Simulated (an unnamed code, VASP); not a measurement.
**Na2H3 in VASP and in the unnamed code**

```
Na H
1.0
     1.66037    0.95862    5.87220
    -1.66037    0.95862    5.87220
     0.00000   -1.91724    5.87220
Na H
2 3
Direct
  0.41379 0.41379 0.41379
  0.58621 0.58621 0.58621
  0.00000 0.00000 0.00000
  0.16857 0.16857 0.16857
  0.83143 0.83143 0.83143
```

Alike in both runs: task relaxation of cell and atoms; functional PBE; k mesh 12 × 12 × 12; occupations gaussian, width 0.1 eV; no spin polarisation.

|  | VASP | unnamed code |
| --- | --- | --- |
| version | VASP 6.6.1 | unnamed code |
| potentials or method | VASP PAW PBE potentials, release 64 (Na_pv, H) | scalar-relativistic, plane waves, PAW |
| plane-wave cutoff (eV) | 600 | 420 |
| valence electrons in the cell | 17 | 21 |

|  | VASP | unnamed code | unnamed code less VASP |
| --- | --- | --- | --- |
| gap on the k mesh at the Fermi level, each at its own relaxed structure (eV) | none | none | - |
| relaxed volume (Å³/atom) | 11.25 | 11.24 | -0.017 |
| relaxed length of the cell vector where the two differ most in proportion (Å) | 6.179 | 6.175 | -0.0043 |

A gap of «none» marks a metal or a gap that the smearing closes. VASP's potentials hold 17 valence electrons a cell and the unnamed code's 21, so a difference there can come from the potentials and not from the codes.

Cost of the runs:

- unnamed code: 48 s of wall time on 1 thread of an Intel Xeon Platinum 8259CL (Skylake/Cascade Lake), started by `dft run input.yaml --threads 1 --pin off --max-ram 2560MiB --backend cpu --events-out ev --progress --plain --runs-dir out`.

Each time is that of a single run on a shared host, so it is rough. The unnamed code's time covers its whole relaxation, of 4 steps. The unnamed code was a development build. These times show the scale of the cost.
